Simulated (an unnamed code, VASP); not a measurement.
**BN: VASP beside the unnamed code**

INCAR

```
PREC = Accurate
ENCUT = 520
EDIFF = 1E-7
ISMEAR = 0
SIGMA = 0.05
LREAL = F
LASPH = T
NELM = 80
ALGO = Normal
ISIF = 2
LWAVE = F
LCHARG = F
GGA = CA
NBANDS = 16
```

Contents of KPOINTS:

```
Automatic mesh
0
Gamma
  12 12 4
```

File POSCAR:

```
BN
1.0
    2.4864284467      0.0000000000      0.0000000000
   -1.2432142233      2.1533101995      0.0000000000
    0.0000000000      0.0000000000      6.0372969113
B N
2 2
Direct
    0.3333333333      0.6666666667      0.2500000000
    0.6666666667      0.3333333333      0.7500000000
    0.3333333333      0.6666666667      0.7500000000
    0.6666666667      0.3333333333      0.2500000000
```

Input for the unnamed code:

```yaml
crystal:
  lattice:
    - [2.4864284467, 0.0, 0.0]
    - [-1.2432142233, 2.1533101995, 0.0]
    - [0.0, 0.0, 6.0372969113]
  atoms:
    - { symbol: B, position: [0.3333333333, 0.6666666667, 0.25] }
    - { symbol: B, position: [0.6666666667, 0.3333333333, 0.75] }
    - { symbol: "N", position: [0.3333333333, 0.6666666667, 0.75] }
    - { symbol: "N", position: [0.6666666667, 0.3333333333, 0.25] }
basis:
  ecutwfc: 520.0
kpoints:
  mp_grid: { grid: [12, 12, 4] }
hamiltonian:
  xc: lda
  pseudopotentials: { kind: paw, paw: { folder: soft_1 } }
scf:
  occupations: { method: gaussian, width: 0.05 }
output:
  forces: true
  stress: true
  eigenvalues: true
```

Alike in both runs: task single point; functional LDA; k mesh 12 × 12 × 4; occupations gaussian, width 0.05 eV; no spin polarisation.

|  | VASP | unnamed code |
| --- | --- | --- |
| version | VASP 6.6.1 | unnamed code |
| potentials or method | VASP PAW LDA potentials, release 64 (B, N), cutoff 520 eV | scalar-relativistic, plane waves, PAW |
| valence electrons in the cell | 16 | 16 |

VASP gave:

* gap on the k mesh at the Fermi level (eV): 3.92
* least direct gap on the mesh (eV): 4.23
* pressure (GPa): 2.6
* traceless stress, the component that is largest in VASP (GPa): 0.45

What did the unnamed code give for the same quantities?

gap on the k mesh at the Fermi level (eV): 3.93; least direct gap on the mesh (eV): 4.25; pressure (GPa): 1.9; traceless stress, the component that is largest in VASP (GPa): 1.30.

LDA's correlation is that of Perdew and Zunger in VASP and of Perdew and Wang (1992) in the unnamed code.

Run times:

- unnamed code: 1.2 s of wall time on 1 thread of an Intel Xeon 6975P-C (Granite Rapids), started by `dft run input.yaml --threads 1 --pin off --max-ram 2048MiB --backend cpu --events-out ev --progress --plain --runs-dir out`.

Each run was timed once on a host shared with other jobs, which can slow it. A run may also have computed things that aren't shown. The unnamed code was a development build. These times show the scale of the cost.
